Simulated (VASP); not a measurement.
Write the native input for VASP 6.6.1 that does the following.

```
Task                   : single point
Functional             : PBEsol
Potentials or basis    : VASP PAW PBE potentials, release 64 (Cu, Au)
Cutoff                 : 520 eV
k mesh                 : 18 × 18 × 14
Occupations            : gaussian, width 0.15 eV
Spin                   : no spin polarisation
Dipole correction      : no
Further INCAR settings : ALGO = Fast; EDIFF = 1e-06; NBANDS = 18
```

The structure of CuAu lies in POSCAR:

```
CuAu
1.0
    2.7440000000      0.0000000000      0.0000000000
    0.0000000000      2.7440000000      0.0000000000
    0.0000000000      0.0000000000      3.6700000000
Cu Au
1 1
Direct
    0.5000000000      0.5000000000      0.5000000000
    0.0000000000      0.0000000000      0.0000000000
```

This cell differs from its parent crystal: strain -0.0200 x Voigt [1, 1, 0, 0, 0, 0].

These files were run (other wordings do the same):

INCAR

```
SYSTEM = CuAu
ALGO = Fast ; EDIFF = 1E-6
ENCUT = 520 ; GGA = PS
ISIF = 2 ; ISMEAR = 0
LASPH = .True. ; LCHARG = .False.
LREAL = .False. ; LWAVE = .False.
NBANDS = 18 ; NELM = 60
PREC = Accurate ; SIGMA = 0.15
```

KPOINTS

```
k-points
0
Gamma
  18 18 14
  0 0 0
```

Potentials or basis: VASP PAW PBE potentials, release 64 (Cu, Au).

Launch:

```sh
$ cat potpaw_PBE.64/Cu/POTCAR potpaw_PBE.64/Au/POTCAR > POTCAR
$ mpirun -np 1 vasp_std > vasp.out
```

Results of the run:

- Pressure: 5.6 GPa
- Band gap on the k mesh: zero (bands 11 and 12 overlap by 7.65 eV)

Caveat: the cell differs from its parent crystal (strain -0.0200 x Voigt [1, 1, 0, 0, 0, 0]); the cell stands under pressure; the PAW data sets were made with another functional, which shifts forces and pressure a little; spin-orbit coupling is left out, which moves the levels of the heavy elements.

It took 2.6 min on 1 thread of AMD EPYC 9R14 (Zen 4) (shared host), peak memory 0.29 GiB.
